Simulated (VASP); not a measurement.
# GaN in VASP: notebook, part 2 of 2

VASP 6.6.1.

## Step 3: G0W0 quasiparticle levels, PBE

This run uses another cell than the first one, of 11.37 Å³/atom.

Input file POSCAR:

```
GaN
1.0
   -0.0112447627      2.2489525487      2.2489525487
    2.2489525487     -0.0112447627      2.2489525487
    2.2377077859      2.2377077859      0.0000000000
Ga N
1 1
Direct
   -0.0007240356     -0.0007240356      0.0007240356
    0.2507240356      0.2507240356      0.2492759644
```

Input file INCAR.step1:

```
PREC = Accurate
ENCUT = 500
EDIFF = 1E-8
ISMEAR = 0
SIGMA = 0.01
LREAL = False
LASPH = True
NELM = 60
ALGO = Normal
LWAVE = True
LCHARG = False
GGA = PE
```

Input file INCAR.step2:

```
PREC = Accurate
ENCUT = 500
EDIFF = 1E-8
ISMEAR = 0
SIGMA = 0.01
LREAL = False
LASPH = True
NELM = 1
ALGO = Exact
LWAVE = True
LCHARG = False
GGA = PE
NBANDS = 103
LOPTICS = True
ISTART = 1
```

Input file INCAR.step3:

```
PREC = Accurate
ENCUT = 500
EDIFF = 1E-8
ISMEAR = 0
SIGMA = 0.01
LREAL = False
LASPH = True
ALGO = EVGW0
LWAVE = False
LCHARG = False
GGA = PE
NELMGW = 1
NBANDS = 103
ENCUTGW = 150.0
NOMEGA = 96
PRECFOCK = Fast
ISTART = 1
NBANDSGW = 17
OMEGAMAX = 20
```

Input file KPOINTS:

```
regular mesh
0
Gamma
  6 6 6
```

Potentials or basis: VASP PAW PBE potentials, release 64 (Ga_d_GW, N_GW).

Started as:

```bash
$ cat potpaw_PBE.64/Ga_d_GW/POTCAR potpaw_PBE.64/N_GW/POTCAR > POTCAR
$ cp INCAR.step1 INCAR
$ mpirun -np 1 vasp_std > vasp.out
$ cp INCAR.step2 INCAR
$ mpirun -np 1 vasp_std > vasp.out
$ cp INCAR.step3 INCAR
$ mpirun -np 1 vasp_std > vasp.out
```

OUTCAR:

```text
PREC = Accurate
   ENCUT = 500
   EDIFF = 1E-8
   ISMEAR = 0
   LREAL = False
   LASPH = True
   GGA = PE
   NELMGW = 1
   ENCUTGW = 150.0
   PRECFOCK = Fast
   ISTART = 1

 ion  position               nearest neighbor table
   1  0.999  0.999  0.001-   2 1.94   2 1.94   2 1.95   2 1.95
   2  0.251  0.251  0.249-   1 1.94   1 1.94   1 1.95   1 1.95

  LATTYP: Found a body centered orthorhombic cell.
 ALAT       =     3.1645966994
 B/A-ratio  =     1.0100502513
 C/A-ratio  =     1.4213201632

  Lattice vectors:

 A1 = (   0.0112447627,  -2.2489525487,  -2.2489525487)
 A2 = (  -0.0112447628,   2.2489525486,  -2.2489525487)
 A3 = (   2.2489525487,  -0.0112447627,   2.2489525487)

Analysis of symmetry for initial positions (statically):
=====================================================================
 Subroutine PRICEL returns:
 Original cell was already a primitive cell.

 Routine SETGRP: Setting up the symmetry group for a
 body centered orthorhombic supercell.

 Subroutine GETGRP returns: Found  4 space group operations
 (whereof  4 operations were pure point group operations)
 out of a pool of  8 trial point group operations.

The static configuration has the point symmetry C_2v.

Analysis of symmetry for dynamics (positions and initial velocities):
=====================================================================
 Subroutine PRICEL returns:
 Original cell was already a primitive cell.

 Routine SETGRP: Setting up the symmetry group for a
 body centered orthorhombic supercell.

 Subroutine GETGRP returns: Found  4 space group operations
 (whereof  4 operations were pure point group operations)
 out of a pool of  8 trial point group operations.

The dynamic configuration has the point symmetry C_2v.

 Subroutine INISYM returns: Found  4 space group operations
 (whereof  4 operations are pure point group operations),
 and found     1 'primitive' translations

----------------------------------------------------------------------------------------

                                     Primitive cell

  volume of cell :      22.7489

  direct lattice vectors                    reciprocal lattice vectors
    -0.011244763  2.248952549  2.248952549    -0.221219624  0.221219624  0.222325722
     2.248952549 -0.011244763  2.248952549     0.221219624 -0.221219624  0.222325722
     2.237707786  2.237707786  0.000000000     0.223442937  0.223442937 -0.222325722

  length of vectors
     3.180519074  3.180519074  3.164596699     0.383803297  0.383803297  0.386370572

  position of ions in fractional coordinates (direct lattice)
     0.999275964  0.999275964  0.000724036
     0.250724036  0.250724036  0.249275964

  ion indices of the primitive-cell ions
   primitive index   ion index
                 1           1
                 2           2

----------------------------------------------------------------------------------------

 KPOINTS: regular mesh

Automatic generation of k-mesh.
 Grid dimensions read from file:
 generate k-points for:    6    6    6

 Generating k-lattice:

  Cartesian coordinates                     Fractional coordinates (reciprocal lattice)
    -0.036869937  0.036869937  0.037054287     0.166666667  0.000000000  0.000000000
     0.036869937 -0.036869937  0.037054287     0.000000000  0.166666667  0.000000000
     0.037240490  0.037240490 -0.037054287     0.000000000  0.000000000  0.166666667

  Length of vectors
     0.063967216  0.063967216  0.064395095

  Shift w.r.t. Gamma in fractional coordinates (k-lattice)
     0.000000000  0.000000000  0.000000000

 Subroutine IBZKPT returns following result:
 ===========================================

 Found     46 irreducible k-points:

 Following reciprocal coordinates:
            Coordinates               Weight
  0.000000  0.000000  0.000000      1.000000
  0.166667 -0.000000  0.000000      4.000000
  0.333333  0.000000  0.000000      4.000000
  0.500000  0.000000  0.000000      2.000000
  0.166667  0.166667  0.000000      2.000000
  0.333333  0.166667  0.000000      4.000000
[... 16 lines left out ...]
 -0.166667  0.333333  0.166667      4.000000
  0.500000  0.500000  0.166667      4.000000
 [... further k-points ...]
   k-points           NKPTS =     46   k-points in BZ     NKDIM =    216   number of bands    NBANDS=    103
   number of dos      NEDOS =    301   number of ions     NIONS =      2
   total plane-waves  NPLWV =  13824
   dimension x,y,z NGX =    24 NGY =   24 NGZ =   24
   dimension x,y,z NGXF=    48 NGYF=   48 NGZF=   48
   ions per type =               1   1
   NGX,Y,Z   is equivalent  to a cutoff of  12.54, 12.54, 12.61 a.u.
   NGXF,Y,Z  is equivalent  to a cutoff of  25.09, 25.09, 25.22 a.u.
 SYSTEM =  unknown system
   PREC   = accura    normal or accurate (medium, high low for compatibility)
   ISTART =      1    job   : 0-new  1-cont  2-samecut
   ICHARG =      0    charge: 1-file 2-atom 10-const
   ISPIN  =      1    spin polarized calculation?
   LNONCOLLINEAR =      F non collinear calculations
   LSORBIT =      F    spin-orbit coupling
   LASPH  =      T    aspherical Exc in radial PAW
   ENCUT  =  500.0 eV  36.75 Ry    6.06 a.u.   5.80  5.80  5.77*2*pi/ulx,y,z
   NELM   =     60;   NELMIN=  2; NELMDL=  0     # of ELM steps
   EDIFF  = 0.1E-07   stopping-criterion for ELM
   LREAL  =      F    real-space projection
   EDIFFG = 0.1E-06   stopping-criterion for IOM
   NSW    =      0    number of steps for IOM
   IBRION =     -1    ionic relax: 0-MD 1-quasi-New 2-CG
   NFREE  =      0    steps in history (QN), initial steepest desc. (CG)
   ISIF   =      0    stress and relaxation
   ISYM   =      3    0-nonsym 1-usesym 2-fastsym
   POTIM  = 0.5000    time-step for ionic-motion
   TEBEG  =    0.0;   TEEND  =   0.0 temperature during run
   PSTRESS=    0.0 pullay stress
   NELECT =      18.0000    total number of electrons
   NUPDOWN=      -1.0000    fix difference up-down
   EMIN   =  10.00;   EMAX   =-10.00  energy-range for DOS
   EFERMI =   0.00;   METHOD = LEGACY
   ISMEAR =     0;   SIGMA  =   0.01  broadening in eV -4-tet -1-fermi 0-gaus
   EFERMI_NEDOS =   21; number of points for ismear=-14 and -15
   IALGO  =     38    algorithm
   IMIX   =      4    mixing-type and parameters
     AMIX     =   0.40;   BMIX     =  1.00
     AMIX_MAG =   1.60;   BMIX_MAG =  1.00
  volume/ion in A,a.u.               =      11.37        76.76
  Fermi-wavevector in a.u.,A,eV,Ry     =   1.514185  2.861395 31.194850  2.292757
  Thomas-Fermi vector in A             =   2.623877
   LORBIT       =      0    0 simple, 1 ext, 2 COOP (PROOUT), +10 PAW based schemes
   GGA     = PE    functional components
   LHFCALC =     T    Hartree Fock is set to
   PRECFOCK=fast      Normal, Fast or Accurate (Low or Medium for compatibility)
   ENCUT4O =  -1.0   cutoff for four orbital integrals eV
   NKREDX  =     1    reduce k-point grid by
   NKREDY  =     1    reduce k-point grid by
   NKREDZ  =     1    reduce k-point grid by
   AEXX    =    1.0000 exact exchange contribution
   HFSCREEN=    0.0000 screening length (either q_TF or 0.3 A-1)
   HFSCREENC=   0.0000 screening length for correlation (either q_TF or 0.3 A-1)
   ENCUTFOCK=  -1.0 apply spherical cutoff to Coloumb kernel
   IVDW    =     0    specifies the selected vdW correction
   LEPSILON=     F    determine dielectric tensor
   LRPA    =     F    only Hartree local field effects (RPA)
   LRPAFORCE           =     F    calculate RPA forces
   ENCUTGW             = 150.0    cutoff for response function in eV
   ENCUTGWSOFT         = 120.0    soft cutoff for Coulomb kernel in GW response function in eV
   ENCUTLF             =  -1.0    cutoff for local field effects
   NELMGW              =     1    number of iterations in solving QP/BSE equation
   NELMHF              =     1    number of iterations in the inner HF iteration
   NKREDLFX            =     1    NKREDLFY  =   1   NKREDLFZ  =   1
 non-spin polarized calculation
 Gauss-broadening in eV      SIGMA  =   0.01
  energy-cutoff  :      500.00
  volume of cell :       22.75
 maximum number of plane-waves:       588
  NGX = 14; NGY = 14; NGZ = 14
   NGX = 11   NGY = 11   NGZ = 11
 maximum number of plane-waves:       113
 NGX is ok and might be reduce to    14

 QP shifts <psi_nk| G(iteration)W_0 |psi_nk>: iteration 1
 for sc-GW calculations column KS-energies equals QP-energies in previous step
 and V_xc(KS)=  KS-energies - (<T + V_ion + V_H > + <T+V_H+V_ion>^1  + <V_x>^1)

 k-point   1 :       0.0000    0.0000    0.0000
  band No.  KS-energies  QP-energies   sigma(KS)   V_xc(KS)     V^pw_x(r,r')   Z            occupation Imag(sigma)

      1     -10.8174     -11.8705     -16.4639     -14.8634     -24.6040       0.6580       2.0000       0.9729
      2      -8.3322     -11.2244     -25.4660     -21.4818     -34.7839       0.7259       2.0000       0.1645
      3      -8.3322     -11.2244     -25.4660     -21.4818     -34.7839       0.7259       2.0000       0.1645
      4      -8.3322     -11.2244     -25.4660     -21.4818     -34.7839       0.7259       2.0000       0.1645
      5      -8.0097     -11.0113     -25.8994     -21.8060     -35.1844       0.7333       2.0000       0.1091
      6      -8.0097     -11.0113     -25.8994     -21.8060     -35.1844       0.7333       2.0000       0.1091
[... 9 lines left out ...]
     16      24.0016      24.2354      -9.3714      -9.6714      -2.9963       0.7795       0.0000      -0.6464
     17      24.0527      24.2844      -9.3551      -9.6529      -2.9859       0.7780       0.0000      -0.6546
[... 466 lines left out ...]
      1      -9.7709     -11.6498     -21.4546     -18.7600     -30.2931       0.6973       2.0000       0.5672
      2      -8.2146     -11.1343     -25.3933     -21.3922     -34.6137       0.7297       2.0000       0.1442
      3      -8.0836     -11.0444     -25.7918     -21.7409     -35.1353       0.7309       2.0000       0.1432
      4      -8.0732     -11.0299     -25.8413     -21.7970     -35.2078       0.7311       2.0000       0.1493
      5      -7.9491     -10.9546     -25.9768     -21.8860     -35.2970       0.7347       2.0000       0.1131
      6      -6.4680      -8.4828     -22.2495     -19.4624     -30.5068       0.7229       2.0000       0.3976
[... 9 lines left out ...]
     16      27.7313      28.5294     -11.5642     -12.5857      -4.4258       0.7813       0.0000      -1.0511
     17      29.9439      30.5729      -9.7840     -10.5740      -3.1671       0.7962       0.0000      -0.9389

 [... further k-points ...]
```

Run time: 43 min. Hardware: 1 thread of Intel Xeon 8259CL, shared host; peak memory 0.67 GiB.

What came out:

| Item | Value |
| --- | --- |
| Quasiparticle gap | 2.86 eV |
| Least direct quasiparticle gap | 2.86 eV |
| Band gap of the starting levels on the mesh | 1.73 eV |
| Least direct gap of the starting levels on the mesh | 1.73 eV |

Caveat: the k points lie up to 0.40 Å⁻¹ apart; the cutoff is under 1.25 times the usual one of these potentials, so pressure, stress and relaxed cells hold a basis-set (Pulay) error; bands, screening cutoff and mesh are small and nothing is extrapolated, so the quasiparticle values aren't converged; the structure was generated, so it needn't be the stable form of GaN.

## Step 4: G0W0 quasiparticle levels, PBE

Input file POSCAR:

```
GaN
1.0
    0.0000000000      2.1814839653      2.1814839653
    2.1814839653      0.0000000000      2.1814839653
    2.1814839653      2.1814839653      0.0000000000
Ga N
1 1
Direct
    0.0000000000      0.0000000000      0.0000000000
    0.2500000000      0.2500000000      0.2500000000
```

Input file INCAR.step1:

```
ALGO = Normal
EDIFF = 1E-8
ENCUT = 500
GGA = PE
ISMEAR = 0
LASPH = T
LCHARG = F
LREAL = F
LWAVE = T
NELM = 60
PREC = Accurate
SIGMA = 0.01
```

Input file INCAR.step2:

```
ALGO = Exact
EDIFF = 1E-8
ENCUT = 500
GGA = PE
ISMEAR = 0
ISTART = 1
LASPH = T
LCHARG = F
LOPTICS = T
LREAL = F
LWAVE = T
NBANDS = 95
NELM = 1
PREC = Accurate
SIGMA = 0.01
```

Input file INCAR.step3:

```
ALGO = EVGW0
EDIFF = 1E-8
ENCUT = 500
ENCUTGW = 150.0
GGA = PE
ISMEAR = 0
ISTART = 1
LASPH = T
LCHARG = F
LREAL = F
LWAVE = F
NBANDS = 95
NBANDSGW = 17
NELMGW = 1
NOMEGA = 96
OMEGAMAX = 20
PREC = Accurate
PRECFOCK = Fast
SIGMA = 0.01
```

Input file KPOINTS:

```
k-points
0
Gamma
  6 6 6
```

Potentials or basis: VASP PAW PBE potentials, release 64 (Ga_d_GW, N_GW).

Started as:

```bash
$ cat potpaw_PBE.64/Ga_d_GW/POTCAR potpaw_PBE.64/N_GW/POTCAR > POTCAR
$ cp INCAR.step1 INCAR
$ mpirun -np 1 vasp_std > vasp.out
$ cp INCAR.step2 INCAR
$ mpirun -np 1 vasp_std > vasp.out
$ cp INCAR.step3 INCAR
$ mpirun -np 1 vasp_std > vasp.out
```

OUTCAR:

```text
EDIFF = 1E-8
   ENCUT = 500
   ENCUTGW = 150.0
   GGA = PE
   ISMEAR = 0
   ISTART = 1
   LASPH = T
   LREAL = F
   NELMGW = 1
   PREC = Accurate
   PRECFOCK = Fast

 ion  position               nearest neighbor table
   1  0.000  0.000  0.000-   2 1.89   2 1.89   2 1.89   2 1.89
   2  0.250  0.250  0.250-   1 1.89   1 1.89   1 1.89   1 1.89

  LATTYP: Found a face centered cubic cell.
 ALAT       =     4.3629679306

  Lattice vectors:

[... 162 lines left out ...]
   ENCUTGWSOFT         = 120.0    soft cutoff for Coulomb kernel in GW response function in eV
   ENCUTLF             =  -1.0    cutoff for local field effects
   NELMGW              =     1    number of iterations in solving QP/BSE equation
   NELMHF              =     1    number of iterations in the inner HF iteration
   NKREDLFX            =     1    NKREDLFY  =   1   NKREDLFZ  =   1
 non-spin polarized calculation
 Gauss-broadening in eV      SIGMA  =   0.01
  energy-cutoff  :      500.00
  volume of cell :       20.76
 maximum number of plane-waves:       544
 NGX is ok and might be reduce to    24
   NGX = 11   NGY = 11   NGZ = 11
 maximum number of plane-waves:        92
 NGX is ok and might be reduce to    14

 QP shifts <psi_nk| G(iteration)W_0 |psi_nk>: iteration 1
 for sc-GW calculations column KS-energies equals QP-energies in previous step
 and V_xc(KS)=  KS-energies - (<T + V_ion + V_H > + <T+V_H+V_ion>^1  + <V_x>^1)

 k-point   1 :       0.0000    0.0000    0.0000
  band No.  KS-energies  QP-energies   sigma(KS)   V_xc(KS)     V^pw_x(r,r')   Z            occupation Imag(sigma)

      1     -10.6182     -11.8628     -16.7882     -14.9705     -24.8913       0.6847       2.0000       1.0066
      2      -7.4294     -10.3883     -25.3972     -21.4069     -34.6555       0.7415       2.0000       0.1549
      3      -7.4294     -10.3883     -25.3972     -21.4069     -34.6555       0.7415       2.0000       0.1549
      4      -7.4294     -10.3883     -25.3972     -21.4069     -34.6555       0.7415       2.0000       0.1549
      5      -7.0014     -10.0902     -25.9299     -21.8030     -35.1721       0.7484       2.0000       0.0990
      6      -7.0014     -10.0902     -25.9299     -21.8030     -35.1721       0.7484       2.0000       0.0990
[... 311 lines left out ...]
      3      -7.1568     -10.1886     -25.7442     -21.6786     -35.0540       0.7457       2.0000       0.1375
      4      -7.0158     -10.0664     -25.9361     -21.8494     -35.2577       0.7465       2.0000       0.1293
      5      -6.9518     -10.0387     -25.9762     -21.8547     -35.2516       0.7490       2.0000       0.1056
      6      -5.0221      -7.1991     -23.0181     -20.0787     -31.2539       0.7406       2.0000       0.3311
[... 9 lines left out ...]
     16      30.8462      31.8291     -11.7671     -12.9961      -4.5903       0.7997       0.0000      -1.0467
     17      31.9910      33.1109     -11.7425     -13.1385      -4.7980       0.8022       0.0000      -0.9266
```

Run time: 6.4 min. Hardware: 1 thread of Intel Xeon Platinum 8259CL at 2.50GHz (Skylake/Cascade Lake), shared host; peak memory 0.43 GiB.

Results:

| Quantity | Value |
| --- | --- |
| Quasiparticle gap | 3.66 eV |
| Least direct quasiparticle gap | 3.66 eV |
| Band gap of the starting levels on the mesh | 2.36 eV |
| Least direct gap of the starting levels on the mesh | 2.36 eV |

Caveat: the k points lie up to 0.42 Å⁻¹ apart; the cutoff is under 1.25 times the usual one of these potentials, so pressure, stress and relaxed cells hold a basis-set (Pulay) error; bands, screening cutoff and mesh are small and nothing is extrapolated, so the quasiparticle values aren't converged; the structure was generated, so it needn't be the stable form of GaN.
